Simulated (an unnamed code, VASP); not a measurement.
## Al3SiNO in VASP and in the unnamed code

```xyz
6
Lattice="3.5884 0.0000 -0.0570 0.0000 4.8743 0.0000 -0.5216 0.0000 5.0810" Properties=species:S:1:pos:R:3 pbc="T T T"
Al    2.7944    0.0000    3.7396
Al    0.2724    0.0000    1.2843
Al   -0.2608    2.4372    2.5405
Si    0.0000    2.4372    0.0000
N     1.7942    2.4372   -0.0285
O     1.5334    0.0000    2.5120
```

Change from the starting cell: species swapped into the LaAlCuNi3 type (P2/m, No. 10).

Alike in both runs: functional PBE; k mesh 6 × 4 × 4; occupations gaussian, width 0.1 eV; no spin polarisation.

The unnamed code relaxed the structure, and its values are those at the end. VASP's run is a single point on that final structure, the one shown.

|  | VASP | unnamed code |
| --- | --- | --- |
| version | VASP 6.6.1 | unnamed code |
| potentials or method | VASP PAW PBE potentials, release 64 (Al, Si, N, O) | scalar-relativistic, plane waves, PAW |
| plane-wave cutoff (eV) | 520 | 420 |
| valence electrons in the cell | 24 | 24 |

The unnamed code gave:

* gap on the k mesh at the Fermi level (eV): none
* pressure (GPa): 0.1
* rms of the force components (eV/Å): 0.009

Which values does VASP return?

gap on the k mesh at the Fermi level (eV): none; pressure (GPa): 0.0; rms of the force components (eV/Å): 0.016.

A gap of «none» marks a metal or a gap that the smearing closes.

How long it took:

- unnamed code: 21 s of wall time on 1 thread of an Arm Neoverse V2, started by `dft run input.yaml --threads 1 --pin off --max-ram 2560MiB --backend cpu --events-out ev --progress --plain --runs-dir out`.

Each run was timed once on a host shared with other jobs, which can slow it. The unnamed code's time covers its whole relaxation, of 6 steps. The unnamed code was a development build. These times show the scale of the cost.
